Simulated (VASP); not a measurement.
# HfO2 (Fm-3m) in VASP: further runs, part 2 of 2

VASP 6.6.1. The steps go on from the part before.

### Step 3. Single point, PBE-based screened hybrid with 25 % exact exchange

Input file POSCAR:

```
HfO2
1.0
    0.0000000000      2.5575000000      2.5575000000
    2.5575000000      0.0000000000      2.5575000000
    2.5575000000      2.5575000000      0.0000000000
Hf O
1 2
Direct
    0.0000000000      0.0000000000      0.0000000000
    0.7500000000      0.7500000000      0.7500000000
    0.2500000000      0.2500000000      0.2500000000
```

Input file INCAR.step1:

```
SYSTEM = HfO2
PREC = Accurate
ENCUT = 520
EDIFF = 1E-5
ISMEAR = -1
SIGMA = 0.05
LREAL = .False.
LASPH = .True.
NELM = 60
ALGO = Normal
ISIF = 2
LWAVE = .True.
LCHARG = .False.
NBANDS = 18
GGA = PE
```

Input file INCAR.step2:

```
SYSTEM = HfO2
PREC = Accurate
ENCUT = 520
EDIFF = 1E-6
ISMEAR = -1
SIGMA = 0.05
LREAL = .False.
LASPH = .True.
NELM = 60
ALGO = Normal
ISIF = 2
LWAVE = .False.
LCHARG = .False.
GGA = PE
LHFCALC = .True.
AEXX = 0.25
HFSCREEN = 0.15
PRECFOCK = Normal
NBANDS = 18
ISTART = 1
```

Input file KPOINTS:

```
regular mesh
0
Gamma
  5 5 5
  0 0 0
```

Potentials or basis: VASP PAW PBE potentials, release 64 (Hf_pv, O).

Started as:

```sh
cat potpaw_PBE.64/Hf_pv/POTCAR potpaw_PBE.64/O/POTCAR > POTCAR
cp INCAR.step1 INCAR
mpirun -np 1 vasp_std > vasp.out
cp INCAR.step2 INCAR
mpirun -np 1 vasp_std > vasp.out
```

OUTCAR:

```text
SYSTEM = HfO2
   PREC = Accurate
   ENCUT = 520
   EDIFF = 1E-6
   ISMEAR = -1
   LREAL = .False.
   LASPH = .True.
   NELM = 60
   ISIF = 2
   GGA = PE
   LHFCALC = .True.
   AEXX = 0.25
   HFSCREEN = 0.15
   PRECFOCK = Normal
   ISTART = 1

 ion  position               nearest neighbor table
   1  0.000  0.000  0.000-   2 2.21   2 2.21   2 2.21   2 2.21   3 2.21   3 2.21   3 2.21   3 2.21

   2  0.750  0.750  0.750-   1 2.21   1 2.21   1 2.21   1 2.21
[... 397 lines left out ...]

  FORCE on cell =-STRESS in cart. coord.  units (eV):
  Direction    XX          YY          ZZ          XY          YZ          ZX
  --------------------------------------------------------------------------------------
  -------------------------------------------------------------------------------------
  Total       -2.7999670     -2.7999670     -2.7999670      0.0000000     -0.0000000      0.0000000
  in kB     -134.0869690   -134.0869690   -134.0869690      0.0000000     -0.0000000      0.0000000
  external PRESSURE =    -134.0869690 kB  Pullay stress =       0.0000000 kB

 VOLUME and BASIS-vectors are now :
 -----------------------------------------------------------------------------
  energy-cutoff  :      520.00
  volume of cell :       33.46
      direct lattice vectors                 reciprocal lattice vectors
     0.000000000  2.557500000  2.557500000    -0.195503421  0.195503421  0.195503421
     2.557500000  0.000000000  2.557500000     0.195503421 -0.195503421  0.195503421
     2.557500000  2.557500000  0.000000000     0.195503421  0.195503421 -0.195503421

 POSITION                                       TOTAL-FORCE (eV/Angst)
 -----------------------------------------------------------------------------------
      0.00000      0.00000      0.00000         0.000000     -0.000000      0.000000
      3.83625      3.83625      3.83625        -0.000000      0.000000     -0.000000
      1.27875      1.27875      1.27875         0.000000      0.000000      0.000000
 -----------------------------------------------------------------------------------
    total drift:                               -0.000000      0.000001      0.000000

  FREE ENERGIE OF THE ION-ELECTRON SYSTEM (eV)
  ---------------------------------------------------
  free  energy   TOTEN  =       -36.7637268848 eV

  energy  without entropy=      -36.7637268847  energy(sigma->0) =      -36.76372688
```

OUTCAR.step1:

```text
SYSTEM = HfO2
   PREC = Accurate
   ENCUT = 520
   EDIFF = 1E-5
   ISMEAR = -1
   LREAL = .False.
   LASPH = .True.
[... 417 lines left out ...]
      0.00000      0.00000      0.00000        -0.000000      0.000000     -0.000000
      3.83625      3.83625      3.83625        -0.000000     -0.000000     -0.000000
      1.27875      1.27875      1.27875         0.000000      0.000000      0.000000
 -----------------------------------------------------------------------------------
    total drift:                                0.000000      0.000000      0.000000

  FREE ENERGIE OF THE ION-ELECTRON SYSTEM (eV)
  ---------------------------------------------------
  free  energy   TOTEN  =       -30.2335990323 eV

  energy  without entropy=      -30.2335990323  energy(sigma->0) =      -30.23359903
```

OSZICAR.step1:

```text
N       E                     dE             d eps       ncg     rms          rms(c)
DAV:   1     0.935892088935E+02    0.93589E+02   -0.13065E+04   360   0.122E+03
DAV:   2    -0.321273362189E+02   -0.12572E+03   -0.12314E+03   474   0.294E+02
DAV:   3    -0.360391615642E+02   -0.39118E+01   -0.38938E+01   406   0.466E+01
DAV:   4    -0.360633698000E+02   -0.24208E-01   -0.24191E-01   454   0.395E+00
DAV:   5    -0.360635336205E+02   -0.16382E-03   -0.16382E-03   382   0.311E-01    0.453E+01
DAV:   6    -0.303830642998E+02    0.56805E+01   -0.20866E+01   366   0.321E+01    0.399E+01
DAV:   7    -0.302762692582E+02    0.10680E+00   -0.67990E-01   396   0.681E+00    0.285E+01
DAV:   8    -0.302598151932E+02    0.16454E-01   -0.34489E-01   388   0.529E+00    0.101E+01
DAV:   9    -0.302331906195E+02    0.26625E-01   -0.74862E-02   378   0.235E+00    0.275E+00
DAV:  10    -0.302335528537E+02   -0.36223E-03   -0.34224E-03   412   0.444E-01    0.134E-01
DAV:  11    -0.302335837952E+02   -0.30942E-04   -0.18939E-04   402   0.115E-01    0.234E-01
DAV:  12    -0.302335981432E+02   -0.14348E-04   -0.40965E-05   388   0.426E-02    0.451E-03
DAV:  13    -0.302335990323E+02   -0.88919E-06   -0.13794E-06   268   0.882E-03
   1 F= -.30233599E+02 E0= -.30233599E+02  d E =-.797804E-11
```

It took 17 min on 1 thread of Intel Xeon Platinum 8559C (Emerald Rapids), shared host; peak memory 0.27 GiB.

Results:

| Quantity | Value |
| --- | --- |
| Free energy | -36.7637 eV |
| Pressure | -13.4 GPa |
| Band gap on the k mesh | 5.78 eV (least direct gap 6.09 eV) |

Levels at points of the mesh, in eV from the valence-band top:
| k point | band 7 | band 8 | band 9 | band 10 | band 11 | band 12 | band 13 | band 14 | band 15 | band 16 |
| --- | --- | --- | --- | --- | --- | --- | --- | --- | --- | --- |
| (0.00, 0.00, 0.00) | -5.43 | -5.43 | -0.45 | -0.45 | -0.45 | 5.78 | 5.78 | 7.56 | 12.42 | 12.42 |

Caveat: the k points lie up to 0.43 Å⁻¹ apart; the PAW data sets were made with another functional, which shifts forces and pressure a little; spin-orbit coupling is left out, which moves the levels of the heavy elements; an odd mesh through Γ misses points on the zone boundary, where band edges can lie.
